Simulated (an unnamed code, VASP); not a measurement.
# Two plane-wave programs on Au

```
Au
1.0
     0.00000    2.04785    2.07904
     2.04785    0.00000    2.07904
     2.04785    2.04785    0.00000
Au
1
Direct
  0.00000 0.00000 0.00000
```

Change from the starting cell: strain -0.015 along x and y, +0.000 along z, atoms carried along.

Alike in both runs: task single point; functional PBE; k mesh 24 × 24 × 24; occupations gaussian, width 0.15 eV; no spin polarisation.

```csv
,VASP,unnamed code
version,VASP 6.6.1,unnamed code
potentials or method,"VASP PAW PBE potentials, release 64 (Au)","scalar-relativistic, plane waves, PAW"
plane-wave cutoff (eV),520,420
valence electrons in the cell,11,19
```

The unnamed code gave:

* gap on the k mesh at the Fermi level (eV): none
* pressure (GPa): 4.6
* traceless stress, the component that is largest in VASP (GPa): -0.32

**Question.** Estimate VASP's values.

**Answer.** gap on the k mesh at the Fermi level (eV): none; pressure (GPa): 4.4; traceless stress, the component that is largest in VASP (GPa): -0.33.

A gap of «none» marks a metal or a gap that the smearing closes. With one functional, cell and mesh, what is left measures potentials, basis and numerics. VASP's potentials hold 11 valence electrons a cell and the unnamed code's 19, so a difference there can come from the potentials and not from the codes.

Spin-orbit coupling is off throughout.

Run times:

|  | VASP | unnamed code |
| --- | --- | --- |
| wall time | not given | 6.7 s |
| run on | 1 core | 2 threads |
| processor | Intel Xeon 8259CL | Intel Xeon Platinum 8259CL (Skylake/Cascade Lake) |
| launch command | `mpirun -np 1 vasp_std > vasp.out` | `dft run input.yaml --threads 2 --pin off --max-ram 5120MiB --backend cpu --events-out ev --progress --plain --runs-dir out` |

Each run was timed once on a host shared with other jobs, which can slow it. A run may also have computed things that aren't shown. The unnamed code was a development build. These times show the scale of the cost.
